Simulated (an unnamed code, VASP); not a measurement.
# PbO2 in VASP and in the unnamed code

The input POSCAR:

```
PbO2
1.0
    4.9838460757      0.0000000000      0.0000000000
    0.0000000000      4.9838460757      0.0000000000
    0.0000000000      0.0000000000      3.4076222986
Pb O
2 4
Direct
    0.0000000000      0.0000000000      0.0000000000
    0.5000000000      0.5000000000      0.5000000000
    0.3072128140      0.3072128140      0.0000000000
    0.1927871860      0.8072128140      0.5000000000
    0.8072128140      0.1927871860      0.5000000000
    0.6927871860      0.6927871860      0.0000000000
```

File INCAR.step1:

```
PREC     = Accurate       # precision mode
ENCUT    = 520            # plane-wave cutoff, eV
ISMEAR   = -1             # smearing method
SIGMA    = 0.02           # smearing width, eV
LREAL    = F              # projectors in reciprocal space
LASPH    = T              # aspherical terms in the spheres
NELM     = 60             # most SCF steps
NBANDS   = 35             # bands
GGA      = PE             # functional
ALGO     = Normal         # electronic algorithm
EDIFF    = 1E-4           # SCF threshold, eV
LWAVE    = T              # write WAVECAR
LCHARG   = F              # write CHGCAR
```

Contents of INCAR.step2:

```
PREC     = Accurate       # precision mode
ENCUT    = 520            # plane-wave cutoff, eV
EDIFF    = 1E-6           # SCF threshold, eV
ISMEAR   = -1             # smearing method
SIGMA    = 0.02           # smearing width, eV
LREAL    = F              # projectors in reciprocal space
LASPH    = T              # aspherical terms in the spheres
NELM     = 60             # most SCF steps
ALGO     = Normal         # electronic algorithm
ISIF     = 2              # what is computed and relaxed
LWAVE    = F              # write WAVECAR
LCHARG   = T              # write CHGCAR
METAGGA  = R2SCAN         # meta-GGA
LMIXTAU  = T            
LELF     = T              # ELF
LVHAR    = T            
NBANDS   = 35             # bands
ISTART   = 1
```

Contents of KPOINTS:

```
regular mesh
0
Gamma
  4 4 6
```

Input for the unnamed code:

```yaml
crystal:
  lattice:
    - [4.9838460757, 0.0, 0.0]
    - [0.0, 4.9838460757, 0.0]
    - [0.0, 0.0, 3.4076222986]
  atoms:
    - { symbol: Pb, position: [0.0, 0.0, 0.0] }
    - { symbol: Pb, position: [0.5, 0.5, 0.5] }
    - { symbol: O, position: [0.307212814, 0.307212814, 0.0] }
    - { symbol: O, position: [0.192787186, 0.807212814, 0.5] }
    - { symbol: O, position: [0.807212814, 0.192787186, 0.5] }
    - { symbol: O, position: [0.692787186, 0.692787186, 0.0] }
kpoints:
  mp_grid: { grid: [4, 4, 6] }
hamiltonian:
  xc: r2scan
scf:
  occupations: { method: fermi_dirac, width: 0.02 }
  n_extra_bands: 5
output:
  forces: true
  stress: true
  eigenvalues: true
```

Alike in both runs: task single point; functional r2SCAN; k mesh 4 × 4 × 6; occupations fermi-dirac, width 0.02 eV; no spin polarisation.

|  | VASP | unnamed code |
| --- | --- | --- |
| version | VASP 6.6.1 | unnamed code |
| potentials or method | VASP PAW PBE potentials, release 64 (Pb_d, O) | plane waves, PAW |
| plane-wave cutoff (eV) | 520 | 500 |
| valence electrons in the cell | 52 | 52 |

The unnamed code gave:

| Quantity | Value |
| --- | --- |
| pressure (GPa) | 0.0 |
| traceless stress, the component that is largest in VASP (GPa) | 0.00 |
| rms of the force components (eV/Å) | 0.000 |

Question: Estimate VASP's values.

Answer: Pressure (GPa): 0.9; traceless stress, the component that is largest in VASP (GPa): 0.27; rms of the force components (eV/Å): 0.008.

VASP's potentials were made for PBE, not for r2SCAN. Atom by atom the forces differ by 0.008 eV/Å (rms over components).

Neither program's run includes spin-orbit coupling.

Cost of the runs:

|  | VASP | unnamed code |
| --- | --- | --- |
| wall time | not given | 10 s |
| run on | 1 core | 2 threads |
| processor | Intel Xeon 6975P-C (Granite Rapids) | Arm Neoverse N1 |
| launch command | `mpirun -np 1 vasp_std > vasp.out` | `dft run input.yaml --threads 2 --pin off --max-ram 3686MiB --backend cpu --events-out ev --progress --plain --runs-dir out` |

Each run was timed once on a host shared with other jobs, which can slow it. A time includes anything else that the run computed. The unnamed code was a development build.
